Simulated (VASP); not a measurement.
PC30 (a cell with a defect), 31 atoms in the cell. The cell holds a defect, 31 atoms: a = 6.186 Å, b = 6.186 Å, c = 6.186 Å, α = 109.47°, β = 109.47°, γ = 109.47°. 

```yaml
Program: VASP 6.6.1
Task: single point
Functional: PBE
Potentials_or_basis: VASP PAW PBE potentials, release 64 (C, P)
Cutoff: 520 eV
k_mesh: 1 × 1 × 1, shifted
Occupations: fermi-dirac, width 0.01 eV
Spin: collinear spin
Fixed_moment: 1 μB
Dipole_correction: no
Further_INCAR_settings: LREAL = Auto; ALGO = Normal; EDIFF = 1e-06; NBANDS = 88
```

Potentials or basis: VASP PAW PBE potentials, release 64 (C, P).

The run is started by

```bash
$ cat potpaw_PBE.64/C/POTCAR potpaw_PBE.64/P/POTCAR > POTCAR
$ mpirun -np 1 vasp_std > vasp.out
```

Hardware: 1 thread of Intel Xeon 8481C (shared host).

Task: How long does it take, and how much memory?

Result: Run time: 2.7 min on 1 thread of Intel Xeon 8481C, on a shared host, peak memory 0.39 GiB. Counts: scf iterations 18, k points 1.
